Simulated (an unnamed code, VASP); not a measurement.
## One calculation of WS2, two programs

```
W S
1.0
     3.01911    0.00000    0.00000
    -1.50955    2.61462    0.00000
     0.00000    0.00000   23.54752
W S
2 4
Direct
  0.33333 0.66667 0.63457
  0.66667 0.33333 0.36543
  0.33333 0.66667 0.29897
  0.66667 0.33333 0.56805
  0.33333 0.66667 0.43195
  0.66667 0.33333 0.70103
```

Alike in both runs: task single point; functional PBEsol; k mesh 12 × 12 × 2; occupations gaussian, width 0.05 eV; no spin polarisation.

```csv
,VASP,unnamed code
version,VASP 6.6.1,unnamed code
potentials or method,"VASP PAW PBE potentials, release 64 (W_sv, S)","scalar-relativistic, plane waves, PAW"
plane-wave cutoff (eV),520,420
valence electrons in the cell,52,52
```

The unnamed code gave:

* gap on the k mesh at the Fermi level (eV): 1.70
* least direct gap on the mesh (eV): 2.44
* rms of the force components (eV/Å): 0.531

Problem. Estimate VASP's values.

Solution. gap on the k mesh at the Fermi level (eV): 1.70; least direct gap on the mesh (eV): 2.44; rms of the force components (eV/Å): 0.541.

VASP's potentials were made for PBE, not for PBEsol, and the unnamed code warns of the same on its side. Atom by atom the forces differ by 0.010 eV/Å (rms over components).

Neither program's run includes spin-orbit coupling.

How long it took:

|  | VASP | unnamed code |
| --- | --- | --- |
| wall time | not given | 17 s |
| run on | 1 core | 2 threads |
| processor | AMD EPYC 9R45 (Zen 5) | Arm Neoverse N1 |
| launch command | `mpirun -np 1 vasp_std > vasp.out` | `dft run input.yaml --threads 2 --pin off --max-ram 4096MiB --backend cpu --events-out ev --progress --plain --runs-dir out` |

Each run was timed once on a host shared with other jobs, which can slow it. A run may also have computed things that aren't shown. The unnamed code was a development build.
